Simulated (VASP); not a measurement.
# MgO in VASP: settings compared, part 2 of 2

VASP 6.6.1.

## 4. Single point, PBE

Contents of INCAR:

```
  PREC = Accurate
  ENCUT = 600
  EDIFF = 1E-6
  ISMEAR = 0
  SIGMA = 0.1
  LREAL = False
  LASPH = True
  NELM = 120
  ALGO = Normal
  ISIF = 2
  LWAVE = False
  LCHARG = True
  GGA = PE
  LELF = True
  LVHAR = True
  NBANDS = 11
  GGA_COMPAT = False
```

Contents of KPOINTS:

```
regular mesh
0
Gamma
  9 9 9
```

Contents of POSCAR:

```
MgO
1.0
    1.5040141100      0.8683429513      2.4560874395
   -1.5040141100      0.8683429513      2.4560874395
    0.0000000000     -1.7366859026      2.4560874395
Mg O
1 1
Direct
    0.0000000000      0.0000000000      0.0000000000
    0.5000000000      0.5000000000      0.5000000000
```

Potentials or basis: VASP PAW PBE potentials, release 64 (Mg, O).

Launch:

```
$ cat potpaw_PBE.64/Mg/POTCAR potpaw_PBE.64/O/POTCAR > POTCAR
$ mpirun -np 1 vasp_std > vasp.out
```

OUTCAR:

```text
PREC = Accurate
   ENCUT = 600
   EDIFF = 1E-6
   ISMEAR = 0
   LREAL = False
   LASPH = True
   NELM = 120
   ISIF = 2
   GGA = PE

 ion  position               nearest neighbor table
   1  0.000  0.000  0.000-   2 2.13   2 2.13   2 2.13   2 2.13   2 2.13   2 2.13
   2  0.500  0.500  0.500-   1 2.13   1 2.13   1 2.13   1 2.13   1 2.13   1 2.13

  LATTYP: Found a trigonal (rhomboedric) cell.
 ALAT       =     3.0080630703
 COS(alpha) =     0.5000115855

  Lattice vectors:

 A1 = (   1.5040141100,   0.8683429513,   2.4560874395)
 A2 = (  -1.5040141100,   0.8683429513,   2.4560874395)
 A3 = (   0.0000000000,  -1.7366859026,   2.4560874395)

Analysis of symmetry for initial positions (statically):
=====================================================================
 Subroutine PRICEL returns:
 Original cell was already a primitive cell.

 Routine SETGRP: Setting up the symmetry group for a
 trigonal (rhombohedral) supercell.

 Subroutine GETGRP returns: Found 12 space group operations
 (whereof 12 operations were pure point group operations)
 out of a pool of 12 trial point group operations.

The static configuration has the point symmetry D_3d.

Analysis of symmetry for dynamics (positions and initial velocities):
=====================================================================
 Subroutine PRICEL returns:
 Original cell was already a primitive cell.

 Routine SETGRP: Setting up the symmetry group for a
 trigonal (rhombohedral) supercell.

 Subroutine GETGRP returns: Found 12 space group operations
 (whereof 12 operations were pure point group operations)
 out of a pool of 12 trial point group operations.

The dynamic configuration has the point symmetry D_3d.

 Subroutine INISYM returns: Found 12 space group operations
 (whereof 12 operations are pure point group operations),
 and found     1 'primitive' translations

----------------------------------------------------------------------------------------

                                     Primitive cell

  volume of cell :      19.2459

  direct lattice vectors                    reciprocal lattice vectors
     1.504014110  0.868342951  2.456087440     0.332443690  0.191936454  0.135717209
    -1.504014110  0.868342951  2.456087440    -0.332443690  0.191936454  0.135717209
     0.000000000 -1.736685903  2.456087440     0.000000000 -0.383872907  0.135717209

  length of vectors
     3.008063070  3.008063070  3.008063070     0.407157918  0.407157918  0.407157918

  position of ions in fractional coordinates (direct lattice)
     0.000000000  0.000000000  0.000000000
     0.500000000  0.500000000  0.500000000

  ion indices of the primitive-cell ions
   primitive index   ion index
                 1           1
                 2           2

----------------------------------------------------------------------------------------

 KPOINTS: regular mesh

Automatic generation of k-mesh.
 Grid dimensions read from file:
 generate k-points for:    9    9    9

 Generating k-lattice:

  Cartesian coordinates                     Fractional coordinates (reciprocal lattice)
     0.036938188  0.021326273  0.015079690     0.111111111 -0.000000000  0.000000000
[... 38 lines left out ...]
 -0.333333  0.111111  0.000000     12.000000
  0.111111  0.111111  0.444444      6.000000
 [... further k-points ...]
   k-points           NKPTS =     85   k-points in BZ     NKDIM =     85   number of bands    NBANDS=     11
   number of dos      NEDOS =    301   number of ions     NIONS =      2
   total plane-waves  NPLWV =  13824
   dimension x,y,z NGX =    24 NGY =   24 NGZ =   24
   dimension x,y,z NGXF=    48 NGYF=   48 NGZF=   48
   ions per type =               1   1
   NGX,Y,Z   is equivalent  to a cutoff of  13.26, 13.26, 13.26 a.u.
   NGXF,Y,Z  is equivalent  to a cutoff of  26.53, 26.53, 26.53 a.u.
 SYSTEM =  unknown system
   PREC   = accura    normal or accurate (medium, high low for compatibility)
   ISTART =      0    job   : 0-new  1-cont  2-samecut
   ICHARG =      2    charge: 1-file 2-atom 10-const
   ISPIN  =      1    spin polarized calculation?
   LNONCOLLINEAR =      F non collinear calculations
   LSORBIT =      F    spin-orbit coupling
   LASPH  =      T    aspherical Exc in radial PAW
   ENCUT  =  600.0 eV  44.10 Ry    6.64 a.u.   6.01  6.01  6.01*2*pi/ulx,y,z
   NELM   =    120;   NELMIN=  2; NELMDL= -5     # of ELM steps
   EDIFF  = 0.1E-05   stopping-criterion for ELM
   LREAL  =      F    real-space projection
   EDIFFG = 0.1E-04   stopping-criterion for IOM
   NSW    =      0    number of steps for IOM
   IBRION =     -1    ionic relax: 0-MD 1-quasi-New 2-CG
   NFREE  =      0    steps in history (QN), initial steepest desc. (CG)
   ISIF   =      2    stress and relaxation
   ISYM   =      2    0-nonsym 1-usesym 2-fastsym
   POTIM  = 0.5000    time-step for ionic-motion
   TEBEG  =    0.0;   TEEND  =   0.0 temperature during run
   PSTRESS=    0.0 pullay stress
   NELECT =       8.0000    total number of electrons
   NUPDOWN=      -1.0000    fix difference up-down
   EMIN   =  10.00;   EMAX   =-10.00  energy-range for DOS
   EFERMI =   0.00;   METHOD = LEGACY
   ISMEAR =     0;   SIGMA  =   0.10  broadening in eV -4-tet -1-fermi 0-gaus
   EFERMI_NEDOS =   21; number of points for ismear=-14 and -15
   IALGO  =     38    algorithm
   IMIX   =      4    mixing-type and parameters
     AMIX     =   0.40;   BMIX     =  1.00
     AMIX_MAG =   1.60;   BMIX_MAG =  1.00
  volume/ion in A,a.u.               =       9.62        64.94
  Fermi-wavevector in a.u.,A,eV,Ry     =   1.221777  2.308824 20.309959  1.492740
  Thomas-Fermi vector in A             =   2.356948
   LORBIT       =      0    0 simple, 1 ext, 2 COOP (PROOUT), +10 PAW based schemes
   GGA     = PE    functional components
   LHFCALC =     F    Hartree Fock is set to
   AEXX    =    0.0000 exact exchange contribution
   IVDW    =     0    specifies the selected vdW correction
   LEPSILON=     F    determine dielectric tensor
   LRPA    =     F    only Hartree local field effects (RPA)
 non-spin polarized calculation
 Gauss-broadening in eV      SIGMA  =   0.10
  energy-cutoff  :      600.00
  volume of cell :       19.25
 maximum number of plane-waves:       652
   NGX = 13   NGY = 13   NGZ = 13

 number of electron       8.0000004 magnetization

 Free energy of the ion-electron system (eV)
  ---------------------------------------------------
  ext. energy  EPLUGINS =         0.00000000
  ---------------------------------------------------
  free energy    TOTEN  =       -11.91483880 eV

  energy without entropy =      -11.91483880  energy(sigma->0) =      -11.91483880

 E-fermi :   3.4696     XC(G=0): -10.9383

 val. band max:        2.9653174379   @ k =   0.0000   0.0000   0.0000
 cond. band min:       7.4090515541   @ k =   0.0000   0.0000   0.0000
 fundamental gap:      4.4437341162
 Fermi energy:         3.4695643231

 k-point     1 :       0.0000    0.0000    0.0000
  band No.  band energies     occupation
      1     -14.1475      2.00000
      2       2.9652      2.00000
      3       2.9653      2.00000
      4       2.9653      2.00000
      5       7.4091      0.00000
      6      18.5983      0.00000
      7      18.5988      0.00000
      8      18.5988      0.00000
      9      22.4366      0.00000
     10      24.1779      0.00000
     11      24.1779      0.00000
[... 309 lines left out ...]
 k-point    24 :       0.1111    0.1111    0.4444
  band No.  band energies     occupation
      1     -13.0990      2.00000
      2      -0.8441      2.00000
      3       1.9516      2.00000
      4       2.4313      2.00000
      5      11.0819      0.00000
      6      14.9056      0.00000
      7      18.0169      0.00000
      8      19.4907      0.00000
      9      23.1628      0.00000
     10      24.2749      0.00000
     11      25.4171      0.00000

 [... further k-points ...]

------------------------ aborting loop because EDIFF is reached ----------------------------------------

  FORCE on cell =-STRESS in cart. coord.  units (eV):
  Direction    XX          YY          ZZ          XY          YZ          ZX
  --------------------------------------------------------------------------------------
  -------------------------------------------------------------------------------------
  Total       -0.1208866     -0.1208866     -0.1214667      0.0000000     -0.0000000      0.0000000
  in kB      -10.0635333    -10.0635333    -10.1118269      0.0000000     -0.0000000      0.0000000
  external PRESSURE =     -10.0796311 kB  Pullay stress =       0.0000000 kB

 VOLUME and BASIS-vectors are now :
 -----------------------------------------------------------------------------
  energy-cutoff  :      600.00
  volume of cell :       19.25
      direct lattice vectors                 reciprocal lattice vectors
     1.504014110  0.868342951  2.456087440     0.332443690  0.191936454  0.135717209
    -1.504014110  0.868342951  2.456087440    -0.332443690  0.191936454  0.135717209
     0.000000000 -1.736685903  2.456087440     0.000000000 -0.383872907  0.135717209

 POSITION                                       TOTAL-FORCE (eV/Angst)
 -----------------------------------------------------------------------------------
      0.00000      0.00000      0.00000        -0.000000     -0.000000      0.000000
      0.00000      0.00000      3.68413         0.000000      0.000000     -0.000000
 -----------------------------------------------------------------------------------
    total drift:                               -0.000000      0.000000     -0.000000

  FREE ENERGIE OF THE ION-ELECTRON SYSTEM (eV)
  ---------------------------------------------------
  free  energy   TOTEN  =       -11.9148387987 eV

  energy  without entropy=      -11.9148387987  energy(sigma->0) =      -11.91483880
```

stdout:

```text
POSCAR found type information on POSCAR MgO
 POSCAR found :  2 types and       2 ions
 scaLAPACK will be used
 -----------------------------------------------------------------------------
|                                                                             |
|           W    W    AA    RRRRR   N    N  II  N    N   GGGG   !!!           |
|           W    W   A  A   R    R  NN   N  II  NN   N  G    G  !!!           |
[... 18 lines left out ...]
 -----------------------------------------------------------------------------

 LDA part: xc-table for (Slater+PW92), standard interpolation
 POSCAR, INCAR and KPOINTS ok, starting setup
 FFT: planning ... GRIDC
 FFT: planning ... GRID_SOFT
 FFT: planning ... GRID
 WAVECAR not read
 entering main loop
```

Run time: 12 s. Hardware: 1 thread of Intel Xeon 8481C, shared host; peak memory 0.16 GiB.

Results:

```yaml
Free_energy: -11.9148 eV
Pressure: -1.0 GPa
Band_gap_on_the_k_mesh: 4.44 eV
```

## 5. Summary

| level | potentials or basis | cell | k mesh | cutoff (eV) | smearing | gap on the mesh (eV) | pressure (GPa) |
| --- | --- | --- | --- | --- | --- | --- | --- |
| r2SCAN | VASP PAW PBE potentials, release 64 (Mg_sv, O) | a = 3.008 Å, angles 60.0°, 2 atoms | 10 × 10 × 10 | 920 | gaussian 0.02 eV | 5.35 | -4.9 |
| PBE | VASP PAW PBE potentials, release 64 (Mg, O) | a = 3.159 Å, angles 59.3°, 2 atoms | 9 × 9 × 9 | 600 | gaussian 0.1 eV | 3.28 | -15.8 |
| PBE | VASP PAW PBE potentials, release 64 (Mg, O) | a = 3.008 Å, angles 60.0°, 2 atoms | 9 × 9 × 9 | 600 | gaussian 0.1 eV | 4.44 | -1.0 |

Alike in all rows: task single point; no spin polarisation.

Caveats: the cell stands under tension (at least some runs); the PAW data sets were made with another functional, which shifts forces and pressure a little (at least some runs).

Absolute energies hang on the potentials; compare differences alone.
